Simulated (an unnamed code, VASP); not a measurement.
# Cd: VASP beside the unnamed code

INCAR

```
PREC = Accurate
ENCUT = 520
EDIFF = 1E-7
ISMEAR = -1
SIGMA = 0.05
LREAL = False
LASPH = True
NELM = 100
ALGO = Normal
ISIF = 2
LWAVE = False
LCHARG = False
GGA = PS
NBANDS = 19
```

KPOINTS

```
regular mesh
0
Gamma
  14 14 7
```

Contents of POSCAR:

```
Cd
1.0
    2.9788725081      0.0000000000      0.0000000000
   -1.4894362540      2.5797792666      0.0000000000
    0.0000000000      0.0000000000      5.5052970000
Cd
2
Direct
    0.3333333333      0.6666666667      0.2500000000
    0.6666666667      0.3333333333      0.7500000000
```

Input for the unnamed code:

```yaml
crystal:
  lattice:
    - [2.9788725081, 0.0, 0.0]
    - [-1.489436254, 2.5797792666, 0.0]
    - [0.0, 0.0, 5.505297]
  atoms:
    - { symbol: Cd, position: [0.3333333333, 0.6666666667, 0.25] }
    - { symbol: Cd, position: [0.6666666667, 0.3333333333, 0.75] }
kpoints:
  mp_grid: { grid: [14, 14, 7] }
  band_path:
    path:
      - [0.0, 0.0, 0.0]
      - [0.5, 0.0, 0.0]
      - [0.3333333333, 0.3333333333, 0.0]
      - [0.0, 0.0, 0.0]
      - [0.0, 0.0, 0.5]
      - [0.5, 0.0, 0.5]
      - [0.3333333333, 0.3333333333, 0.5]
      - [0.0, 0.0, 0.5]
      - [0.5, 0.0, 0.5]
    npoints: 5
scf:
  occupations: { method: fermi_dirac, width: 0.05 }
hamiltonian:
  xc: pbesol
  pseudopotentials: { kind: all_electron, lapw: { basis_error: 0.00025 } }
output:
  forces: true
  stress: true
  eigenvalues: true
```

Change from the starting cell: zz strain of -2 %.

Alike in both runs: task single point; functional PBEsol; k mesh 14 × 14 × 7; occupations fermi-dirac, width 0.05 eV; no spin polarisation.

|  | VASP | unnamed code |
| --- | --- | --- |
| version | VASP 6.6.1 | unnamed code |
| potentials or method | VASP PAW PBE potentials, release 64 (Cd), cutoff 520 eV | all-electron LAPW, scalar-relativistic |

|  | VASP | unnamed code | unnamed code less VASP |
| --- | --- | --- | --- |
| pressure (GPa) | -0.3 | -0.7 | -0.37 |
| traceless stress, the component that is largest in VASP (GPa) | -0.26 | -0.12 | +0.139 |

VASP's potentials were made for PBE, not for PBEsol. The unnamed code ran all-electron here, and VASP with PAW potentials.

Run times:

- unnamed code: 13 s of wall time on 1 thread of an Intel Xeon 6975P-C (Granite Rapids), started by `dft run input.yaml --threads 1 --pin off --max-ram 3072MiB --backend cpu --events-out ev --progress --plain --runs-dir out`.

Each time is that of a single run on a shared host, so it is rough. A run may also have computed things that aren't shown. The unnamed code was a development build. These times show the scale of the cost.
